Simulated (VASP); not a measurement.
# Li2AlO in VASP: notebook

Runs on Li2AlO. Level: PBE. Tasks: single point, relaxation of cell and atoms.

Program: VASP 6.6.1. These are calculated values, not measurements. Logs are shortened: lines on timing, memory, paths and dates and some standing lists are left out, and cuts for length are marked.

### Step 1. The cell of the first run

The structure is hexagonal, space group P6/mmm (No. 191). Conventional cell: a = 3.711 Å, b = 3.711 Å, c = 3.927 Å, α = 90.00°, β = 90.00°, γ = 120.00°. Li (site symmetry -6m2) has 3 Li at 2.14 Å and 3 O at 2.14 Å and 6 Al at 2.91 Å within 3.0 Å. Al (site symmetry 6/mmm) has 2 O at 1.96 Å within 2.6 Å. Within 2.6 Å of O (site symmetry 6/mmm) lie 2 Al at 1.96 Å and 6 Li at 2.14 Å.

The cell was generated, and may not be a known phase.

### Step 2. Single point, PBE

The input, INCAR:

```
PREC = Accurate ; ENCUT = 750
EDIFF = 1E-6 ; ISMEAR = 0
SIGMA = 0.2 ; LREAL = F
LASPH = T ; NELM = 120
ALGO = Normal ; ISIF = 2
LWAVE = F ; LCHARG = F
GGA = PE ; NBANDS = 16
GGA_COMPAT = F
```

The input, KPOINTS:

```
regular mesh
0
Gamma
  6 6 6
```

The input, POSCAR:

```
Li2AlO
1.0
    3.7111595440      0.0000000000      0.0000000000
   -1.8555797720      3.2139584426      0.0000000000
    0.0000000000      0.0000000000      3.9265853074
Li Al O
2 1 1
Direct
    0.3333333333      0.6666666667      0.5000000000
    0.6666666667      0.3333333333      0.5000000000
    0.0000000000      0.0000000000      0.0000000000
    0.0000000000      0.0000000000      0.5000000000
```

Potentials or basis: VASP PAW PBE potentials, release 64 (Li_sv, Al, O).

Run with:

```
$ cat potpaw_PBE.64/Li_sv/POTCAR potpaw_PBE.64/Al/POTCAR potpaw_PBE.64/O/POTCAR > POTCAR
$ mpirun -np 1 vasp_std > vasp.out
```

OUTCAR:

```text
PREC = Accurate
   ENCUT = 750
   EDIFF = 1E-6
   ISMEAR = 0
   LREAL = F
   LASPH = T
   NELM = 120
   ISIF = 2
   GGA = PE

 ion  position               nearest neighbor table
   1  0.333  0.667  0.500-   2 2.14   4 2.14   2 2.14   4 2.14   4 2.14   2 2.14   3 2.91   3 2.91
                             3 2.91   3 2.91   3 2.91   3 2.91
   2  0.667  0.333  0.500-   1 2.14   4 2.14   1 2.14   4 2.14   4 2.14   1 2.14   3 2.91   3 2.91
                             3 2.91   3 2.91   3 2.91   3 2.91
   3  0.000  0.000  0.000-   4 1.96   4 1.96   1 2.91   1 2.91   2 2.91   2 2.91   1 2.91   1 2.91
                             2 2.91   2 2.91   2 2.91   2 2.91   1 2.91   1 2.91
   4  0.000  0.000  0.500-   3 1.96   3 1.96   1 2.14   2 2.14   1 2.14   2 2.14   2 2.14   1 2.14

  LATTYP: Found a hexagonal cell.
 ALAT       =     3.7111595440
 C/A-ratio  =     1.0580481008

  Lattice vectors:

 A1 = (   3.7111595440,   0.0000000000,   0.0000000000)
 A2 = (  -1.8555797720,   3.2139584426,   0.0000000000)
 A3 = (   0.0000000000,   0.0000000000,   3.9265853074)

Analysis of symmetry for initial positions (statically):
=====================================================================
 Subroutine PRICEL returns:
 Original cell was already a primitive cell.

 Routine SETGRP: Setting up the symmetry group for a
 hexagonal supercell.

 Subroutine GETGRP returns: Found 24 space group operations
 (whereof 24 operations were pure point group operations)
 out of a pool of 24 trial point group operations.

The static configuration has the point symmetry D_6h.

Analysis of symmetry for dynamics (positions and initial velocities):
=====================================================================
 Subroutine PRICEL returns:
 Original cell was already a primitive cell.

 Routine SETGRP: Setting up the symmetry group for a
 hexagonal supercell.

 Subroutine GETGRP returns: Found 24 space group operations
 (whereof 24 operations were pure point group operations)
 out of a pool of 24 trial point group operations.

The dynamic configuration has the point symmetry D_6h.

 Subroutine INISYM returns: Found 24 space group operations
 (whereof 24 operations are pure point group operations),
 and found     1 'primitive' translations

----------------------------------------------------------------------------------------

                                     Primitive cell

  volume of cell :      46.8344

  direct lattice vectors                    reciprocal lattice vectors
     3.711159544  0.000000000  0.000000000     0.269457561  0.155571396  0.000000000
    -1.855579772  3.213958443  0.000000000     0.000000000  0.311142791  0.000000000
     0.000000000  0.000000000  3.926585307     0.000000000  0.000000000  0.254674207

  length of vectors
     3.711159544  3.711159544  3.926585307     0.311142791  0.311142791  0.254674207

  position of ions in fractional coordinates (direct lattice)
     0.333333333  0.666666667  0.500000000
     0.666666667  0.333333333  0.500000000
     0.000000000  0.000000000  0.000000000
     0.000000000  0.000000000  0.500000000

  ion indices of the primitive-cell ions
   primitive index   ion index
                 1           1
                 2           2
                 3           3
                 4           4

----------------------------------------------------------------------------------------

 KPOINTS: regular mesh

Automatic generation of k-mesh.
 Grid dimensions read from file:
 generate k-points for:    6    6    6

 Generating k-lattice:

  Cartesian coordinates                     Fractional coordinates (reciprocal lattice)
     0.044909594  0.025928566  0.000000000     0.166666667  0.000000000  0.000000000
     0.000000000  0.051857132  0.000000000     0.000000000  0.166666667  0.000000000
     0.000000000  0.000000000  0.042445701     0.000000000  0.000000000  0.166666667

  Length of vectors
     0.051857132  0.051857132  0.042445701

  Shift w.r.t. Gamma in fractional coordinates (k-lattice)
     0.000000000  0.000000000  0.000000000

 Subroutine IBZKPT returns following result:
 ===========================================

 Found     28 irreducible k-points:

 Following reciprocal coordinates:
            Coordinates               Weight
  0.000000  0.000000  0.000000      1.000000
  0.166667  0.000000  0.000000      6.000000
  0.333333 -0.000000  0.000000      6.000000
  0.500000 -0.000000  0.000000      3.000000
  0.166667  0.166667  0.000000      6.000000
  0.333333  0.166667  0.000000     12.000000
[... 16 lines left out ...]
  0.166667  0.000000  0.500000      6.000000
  0.333333 -0.000000  0.500000      6.000000
 [... further k-points ...]
   k-points           NKPTS =     28   k-points in BZ     NKDIM =     28   number of bands    NBANDS=     16
   number of dos      NEDOS =    301   number of ions     NIONS =      4
   total plane-waves  NPLWV =  46656
   dimension x,y,z NGX =    36 NGY =   36 NGZ =   36
   dimension x,y,z NGXF=    72 NGYF=   72 NGZF=   72
   ions per type =               2   1   1
   NGX,Y,Z   is equivalent  to a cutoff of  16.13, 16.13, 15.24 a.u.
   NGXF,Y,Z  is equivalent  to a cutoff of  32.25, 32.25, 30.48 a.u.
 SYSTEM =  unknown system
   PREC   = accura    normal or accurate (medium, high low for compatibility)
   ISTART =      0    job   : 0-new  1-cont  2-samecut
   ICHARG =      2    charge: 1-file 2-atom 10-const
   ISPIN  =      1    spin polarized calculation?
   LNONCOLLINEAR =      F non collinear calculations
   LSORBIT =      F    spin-orbit coupling
   LASPH  =      T    aspherical Exc in radial PAW
   ENCUT  =  750.0 eV  55.12 Ry    7.42 a.u.   8.29  8.29  8.77*2*pi/ulx,y,z
   NELM   =    120;   NELMIN=  2; NELMDL= -5     # of ELM steps
   EDIFF  = 0.1E-05   stopping-criterion for ELM
   LREAL  =      F    real-space projection
   EDIFFG = 0.1E-04   stopping-criterion for IOM
   NSW    =      0    number of steps for IOM
   IBRION =     -1    ionic relax: 0-MD 1-quasi-New 2-CG
   NFREE  =      0    steps in history (QN), initial steepest desc. (CG)
   ISIF   =      2    stress and relaxation
   ISYM   =      2    0-nonsym 1-usesym 2-fastsym
   POTIM  = 0.5000    time-step for ionic-motion
   TEBEG  =    0.0;   TEEND  =   0.0 temperature during run
   PSTRESS=    0.0 pullay stress
   NELECT =      15.0000    total number of electrons
   NUPDOWN=      -1.0000    fix difference up-down
   EMIN   =  10.00;   EMAX   =-10.00  energy-range for DOS
   EFERMI =   0.00;   METHOD = LEGACY
   ISMEAR =     0;   SIGMA  =   0.20  broadening in eV -4-tet -1-fermi 0-gaus
   EFERMI_NEDOS =   21; number of points for ismear=-14 and -15
   IALGO  =     38    algorithm
   IMIX   =      4    mixing-type and parameters
     AMIX     =   0.40;   BMIX     =  1.00
     AMIX_MAG =   1.60;   BMIX_MAG =  1.00
  volume/ion in A,a.u.               =      11.71        79.01
  Fermi-wavevector in a.u.,A,eV,Ry     =   1.120083  2.116650 17.069683  1.254586
  Thomas-Fermi vector in A             =   2.256727
   LORBIT       =      0    0 simple, 1 ext, 2 COOP (PROOUT), +10 PAW based schemes
   GGA     = PE    functional components
   LHFCALC =     F    Hartree Fock is set to
   AEXX    =    0.0000 exact exchange contribution
   IVDW    =     0    specifies the selected vdW correction
   LEPSILON=     F    determine dielectric tensor
   LRPA    =     F    only Hartree local field effects (RPA)
 non-spin polarized calculation
 Gauss-broadening in eV      SIGMA  =   0.20
  energy-cutoff  :      750.00
  volume of cell :       46.83
 maximum number of plane-waves:      2226
 NGX is ok and might be reduce to    36
   NGX = 17   NGY = 17   NGZ = 17

 number of electron      14.9999998 magnetization

 Free energy of the ion-electron system (eV)
  ---------------------------------------------------
  ext. energy  EPLUGINS =         0.00000000
  ---------------------------------------------------
  free energy    TOTEN  =       -16.30772118 eV

  energy without entropy =      -16.29599300  energy(sigma->0) =      -16.30185709

 E-fermi :   5.8259     XC(G=0):  -9.5460

 val. band max:        5.6898364535   @ k =   0.3333   0.1667   0.0000
 cond. band min:       5.9783569448   @ k =   0.3333  -0.0000   0.3333
 fundamental gap:      0.2885204913
 Fermi energy:         5.8258957515

 k-point     1 :       0.0000    0.0000    0.0000
  band No.  band energies     occupation
      1     -42.2997      2.00000
      2     -42.0153      2.00000
      3     -14.9927      2.00000
      4      -1.8680      2.00000
      5      -0.2200      2.00000
      6      -0.2200      2.00000
[... 8 lines left out ...]
     15      16.9239      0.00000
     16      16.9239      0.00000

 k-point     2 :       0.1667    0.0000    0.0000
  band No.  band energies     occupation
      1     -42.2826      2.00000
      2     -42.0319      2.00000
      3     -14.9877      2.00000
      4      -1.7782      2.00000
      5      -0.7728      2.00000
      6      -0.3737      2.00000
[... 8 lines left out ...]
     15      15.4440      0.00000
     16      16.1993      0.00000

 k-point     3 :       0.3333   -0.0000    0.0000
  band No.  band energies     occupation
      1     -42.2386      2.00000
      2     -42.0748      2.00000
      3     -14.9781      2.00000
      4      -1.5894      2.00000
      5      -1.2765      2.00000
      6      -0.6541      2.00000
[... 8 lines left out ...]
     15      15.2947      0.00000
     16      15.4186      0.00000

 k-point     4 :       0.5000   -0.0000    0.0000
  band No.  band energies     occupation
      1     -42.2035      2.00000
      2     -42.1093      2.00000
      3     -14.9734      2.00000
      4      -1.4899      2.00000
      5      -1.4647      2.00000
      6      -0.7832      2.00000
[... 8 lines left out ...]
     15      15.0125      0.00000
     16      15.6240      0.00000
[... 324 lines left out ...]
 k-point    22 :       0.0000    0.0000    0.5000
  band No.  band energies     occupation
      1     -42.2993      2.00000
      2     -42.0152      2.00000
      3     -14.8702      2.00000
      4      -3.7552      2.00000
      5      -0.1206      2.00000
      6      -0.1206      2.00000
[... 8 lines left out ...]
     15      14.3351      0.00000
     16      15.0916      0.00000

 k-point    23 :       0.1667    0.0000    0.5000
  band No.  band energies     occupation
      1     -42.2822      2.00000
      2     -42.0317      2.00000
      3     -14.8691      2.00000
      4      -3.5352      2.00000
      5      -0.3536      2.00000
      6      -0.2548      2.00000
[... 8 lines left out ...]
     15      16.0808      0.00000
     16      16.3816      0.00000

 k-point    24 :       0.3333   -0.0000    0.5000
  band No.  band energies     occupation
      1     -42.2382      2.00000
      2     -42.0745      2.00000
      3     -14.8675      2.00000
      4      -3.0197      2.00000
      5      -0.7548      2.00000
      6      -0.5033      2.00000
[... 8 lines left out ...]
     15      17.8995      0.00000
     16      18.0837      0.00000

 [... further k-points ...]
[... 5 lines left out ...]
  --------------------------------------------------------------------------------------
  -------------------------------------------------------------------------------------
  Total       -0.0952733     -0.0952733      0.1302266      0.0000000      0.0000000      0.0000000
  in kB       -3.2592426     -3.2592426      4.4549758      0.0000000      0.0000000      0.0000000
  external PRESSURE =      -0.6878365 kB  Pullay stress =       0.0000000 kB

 VOLUME and BASIS-vectors are now :
 -----------------------------------------------------------------------------
  energy-cutoff  :      750.00
  volume of cell :       46.83
      direct lattice vectors                 reciprocal lattice vectors
     3.711159544  0.000000000  0.000000000     0.269457561  0.155571396  0.000000000
    -1.855579772  3.213958443  0.000000000     0.000000000  0.311142791  0.000000000
     0.000000000  0.000000000  3.926585307     0.000000000  0.000000000  0.254674207

 POSITION                                       TOTAL-FORCE (eV/Angst)
 -----------------------------------------------------------------------------------
     -0.00000      2.14264      1.96329        -0.000000     -0.000000      0.000000
      1.85558      1.07132      1.96329         0.000000      0.000000      0.000000
      0.00000      0.00000      0.00000        -0.000000      0.000000      0.000000
      0.00000      0.00000      1.96329        -0.000000      0.000000      0.000000
 -----------------------------------------------------------------------------------
    total drift:                                0.000000      0.000000     -0.000000

  FREE ENERGIE OF THE ION-ELECTRON SYSTEM (eV)
  ---------------------------------------------------
  free  energy   TOTEN  =       -16.3077211807 eV

  energy  without entropy=      -16.2959929991  energy(sigma->0) =      -16.30185709
```

It took 26 s on 1 thread of Intel Xeon 8481C, shared host; peak memory 0.21 GiB.

Results:

```yaml
Free_energy: -16.3077 eV
Pressure: -0.1 GPa
Band_gap_on_the_k_mesh: zero (an odd number of electrons rules out a gap without spin polarisation)
```

Levels at points of the mesh, in eV from the Fermi level:
```tsv
k point	band 3	band 4	band 5	band 6	band 7	band 8	band 9	band 10	band 11	band 12
(0.00, 0.00, 0.00)	-20.82	-7.69	-6.05	-6.05	-5.69	3.15	3.34	3.34	6.11	6.11
(0.50, 0.00, 0.00)	-20.80	-7.32	-7.29	-6.61	-2.68	-0.85	2.77	3.49	4.00	6.57
(0.00, 0.00, 0.50)	-20.70	-9.58	-5.95	-5.95	-2.69	0.90	4.53	4.53	4.75	4.75
(0.50, 0.00, 0.50)	-20.69	-8.53	-6.76	-6.44	-3.12	-0.18	2.63	2.69	4.85	5.35
```

(Continued in part 2 of 2.)

The gap in the log of VASP goes by the Fermi energy; the results here count the filled bands.